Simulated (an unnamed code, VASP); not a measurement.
# Two plane-wave programs on Zn2Pb3

```xyz
5
Lattice="5.6808 0.0000 0.0000 0.0000 5.6808 0.0000 0.0000 0.0000 4.6119" Properties=species:S:1:pos:R:3 pbc="T T T"
Zn    0.0000    0.0000    0.0000
Zn    2.8404    2.8404    2.3060
Pb    0.0000    2.8404    0.0000
Pb    2.8404    0.0000    0.0000
Pb    2.8404    2.8404    0.0000
```

Alike in both runs: task relaxation of cell and atoms; functional PBE; k mesh 3 × 3 × 4; occupations gaussian, width 0.2 eV; no spin polarisation.

```csv
,VASP,unnamed code
version,VASP 6.6.1,unnamed code
potentials or method,"VASP PAW PBE potentials, release 64 (Zn, Pb_d)","scalar-relativistic, plane waves, PAW"
plane-wave cutoff (eV),600,420
valence electrons in the cell,66,66
```

|  | VASP | unnamed code | unnamed code less VASP |
| --- | --- | --- | --- |
| gap on the k mesh at the Fermi level, each at its own relaxed structure (eV) | none | none | - |
| relaxed volume (Å³/atom) | 42.75 | 41.97 | -0.777 |
| relaxed length of the cell vector where the two differ most in proportion (Å) | 5.377 | 5.335 | -0.0415 |

A gap of «none» marks a metal or a gap that the smearing closes.

The k mesh is coarse, so the values compare programs but aren't converged. Spin-orbit coupling is off throughout. Noted on VASP's run: the volume moved by over 15 %.

Run times:

|  | VASP | unnamed code |
| --- | --- | --- |
| wall time | not given | 22 s |
| run on | 1 core | 1 thread |
| processor | Intel Xeon 6975P-C (Granite Rapids) | Intel Xeon Platinum 8375C (Ice Lake) |
| launch command | `mpirun -np 1 vasp_std > vasp.out` | `dft run input.yaml --threads 1 --pin off --max-ram 2560MiB --backend cpu --events-out ev --progress --plain --runs-dir out` |

Each time is that of a single run on a shared host, so it is rough. The unnamed code's time covers its whole relaxation, of 6 steps. The unnamed code was a development build.
